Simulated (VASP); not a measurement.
**WSe2: single point with PBE**

The system is WSe2, a slab with vacuum.

```
CELL_PARAMETERS angstrom
3.31785 0.00000 0.00000
-1.65893 2.87335 0.00000
0.00000 0.00000 24.06852
ATOMIC_POSITIONS crystal
W 0.66667 0.33333 0.14154
W 0.33333 0.66667 0.85846
Se 0.33333 0.66667 0.21059
Se 0.66667 0.33333 0.92756
Se 0.33333 0.66667 0.07244
Se 0.66667 0.33333 0.78941
```

* Program: VASP 6.6.1
* Task: single point
* Functional: PBE
* Potentials or basis: VASP PAW PBE potentials, release 64 (W_sv, Se)
* Cutoff: 500 eV
* k mesh: 6 × 6 × 1
* Occupations: gaussian, width 0.1 eV
* Spin: no spin polarisation

```
Largest force          : 0.344 eV/Å
Band gap on the k mesh : 1.47 eV (least direct gap 1.49 eV)
```

Forces in eV/Å, atoms in the order of the input:
```
W    0.000  0.000  0.006
W    0.000  0.000 -0.006
Se   0.000  0.000  0.344
Se   0.000  0.000  0.299
Se   0.000  0.000 -0.299
Se   0.000  0.000 -0.344
```

Levels at points of the mesh, in eV from the valence-band top:
| k point | band 23 | band 24 | band 25 | band 26 | band 27 | band 28 | band 29 | band 30 |
| --- | --- | --- | --- | --- | --- | --- | --- | --- |
| (0.00, 0.00, 0.00) | -1.33 | -1.33 | -0.47 | 0.00 | 2.86 | 2.86 | 2.88 | 2.88 |
| (0.50, 0.00, 0.00) | -1.06 | -1.05 | -1.01 | -1.00 | 2.29 | 2.30 | 2.64 | 2.73 |

Wall time 52 s on 1 thread of Intel(R) Xeon(R) Platinum 8559C (Emerald Rapids), on a shared host, peak memory 0.31 GiB.

Caveat: there is no dipole correction, which matters where the two faces differ; spin-orbit coupling is left out, which moves the levels of the heavy elements.
